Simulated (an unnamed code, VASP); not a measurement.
**LaAs: VASP beside the unnamed code**

```
La As
1.0
     0.06093    3.00835    3.02951
     3.03771   -0.03332    3.12376
     3.07087    3.13577   -0.06648
La As
1 1
Direct
  0.48800 0.50573 0.52213
  0.02480 0.98580 0.98091
```

Alike in both runs: task single point; functional LDA; k mesh 6 × 6 × 6; occupations fermi-dirac, width 0.1 eV; no spin polarisation.

|  | VASP | unnamed code |
| --- | --- | --- |
| version | VASP 6.6.1 | unnamed code |
| potentials or method | VASP PAW LDA potentials, release 64 (La, As), cutoff 520 eV | plane waves, PAW |
| valence electrons in the cell | 16 | 26 |

|  | VASP | unnamed code | unnamed code less VASP |
| --- | --- | --- | --- |
| pressure (GPa) | -1.9 | -2.0 | -0.09 |
| traceless stress, the component that is largest in VASP (GPa) | 3.93 | 3.91 | -0.024 |
| rms of the force components (eV/Å) | 0.469 | 0.464 | -0.0048 |

LDA's correlation is that of Perdew and Zunger in VASP and of Perdew and Wang (1992) in the unnamed code. Atom by atom the forces differ by 0.005 eV/Å (rms over components). VASP's potentials hold 16 valence electrons a cell and the unnamed code's 26, so a difference there can come from the potentials and not from the codes. The unnamed code's warnings: stress scf threshold loose.

Spin-orbit coupling is off throughout.
